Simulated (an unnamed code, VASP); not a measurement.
# Al2H3Rh: VASP beside the unnamed code

The input INCAR:

```
SYSTEM = Al2H3Rh
PREC     = Accurate       ! precision mode
ENCUT    = 600            ! plane-wave cutoff, eV
EDIFF    = 1E-7           ! SCF threshold, eV
ISMEAR   = 0              ! smearing method
SIGMA    = 0.1            ! smearing width, eV
LREAL    = .FALSE.        ! projectors in reciprocal space
LASPH    = .TRUE.         ! aspherical terms in the spheres
NELM     = 60             ! most SCF steps
ALGO     = Normal         ! electronic algorithm
ISIF     = 3              ! what is computed and relaxed
LWAVE    = .FALSE.        ! write WAVECAR
LCHARG   = .FALSE.        ! write CHGCAR
GGA      = PE             ! functional
IBRION   = 2              ! ionic algorithm
NSW      = 90             ! ionic steps
EDIFFG   = -0.04          ! ionic threshold
```

KPOINTS

```
regular mesh
0
G
  4 4 6
  0 0 0
```

The input POSCAR:

```
Al2H3Rh
1.0
    2.4357611100     -3.9661292600      0.0000000000
    2.4357611100      3.9661292600      0.0000000000
    0.0000000000      0.0000000000      3.6563197900
Al H Rh
2 3 1
Direct
    0.0000000000      0.5000000000      0.5000000000
    0.5000000000      0.0000000000      0.5000000000
    0.1558577600      0.8441422400      0.0000000000
    0.8441422400      0.1558577600      0.0000000000
    0.0000000000      0.0000000000      0.5000000000
    0.5000000000      0.5000000000      0.0000000000
```

Input for the unnamed code:

```yaml
crystal:
  lattice:
    - [2.43576111, -3.96612926, 0.0]
    - [2.43576111, 3.96612926, 0.0]
    - [0.0, 0.0, 3.65631979]
  atoms:
    - { symbol: Al, position: [0.0, 0.5, 0.5] }
    - { symbol: Al, position: [0.5, 0.0, 0.5] }
    - { symbol: H, position: [0.15585776, 0.84414224, 0.0] }
    - { symbol: H, position: [0.84414224, 0.15585776, 0.0] }
    - { symbol: H, position: [0.0, 0.0, 0.5] }
    - { symbol: Rh, position: [0.5, 0.5, 0.0] }
basis:
  ecutwfc: 420
kpoints:
  mp_grid: { grid: [4, 4, 6] }
hamiltonian:
  xc: pbe
scf:
  occupations: { method: gaussian, width: 0.1 }
  lower_state_search: "off"
output:
  forces: true
  stress: true
  eigenvalues: true
relax:
  adjacent_minimum: "off"
  f_tol: 0.04
  max_steps: 70
  cell: { stress_tol: 0.4 }
```

Change from the starting cell: species swapped into the LaNi3Rh2 type (Cmmm, No. 65).

Alike in both runs: task relaxation of cell and atoms; functional PBE; k mesh 4 × 4 × 6; occupations gaussian, width 0.1 eV; no spin polarisation.

|  | VASP | unnamed code |
| --- | --- | --- |
| version | VASP 6.6.1 | unnamed code |
| potentials or method | VASP PAW PBE potentials, release 64 (Al, H, Rh_pv) | scalar-relativistic, plane waves, PAW |
| plane-wave cutoff (eV) | 600 | 420 |
| valence electrons in the cell | 24 | 26 |

VASP gave:

- gap on the k mesh at the Fermi level, each at its own relaxed structure (eV): none
- relaxed volume (Å³/atom): 9.23
- relaxed length of the cell vector where the two differ most in proportion (Å): 4.304

Which values does the unnamed code return?

gap on the k mesh at the Fermi level, each at its own relaxed structure (eV): none; relaxed volume (Å³/atom): 9.25; relaxed length of the cell vector where the two differ most in proportion (Å): 4.312.

A gap of «none» marks a metal or a gap that the smearing closes. VASP's potentials hold 24 valence electrons a cell and the unnamed code's 26, so a difference there can come from the potentials and not from the codes.

The k mesh is coarse, so the values compare programs but aren't converged. Noted on VASP's run: the volume moved by over 15 %.

Run times:

- unnamed code: 72 s of wall time on 1 thread of an Intel Xeon at 2.5 GHz (Skylake/Cascade Lake), started by `dft run input.yaml --threads 1 --pin off --max-ram 2560MiB --backend cpu --events-out ev --progress --plain --runs-dir out`.

Each run was timed once on a host shared with other jobs, which can slow it. The unnamed code's time covers its whole relaxation, of 13 steps. The unnamed code was a development build.
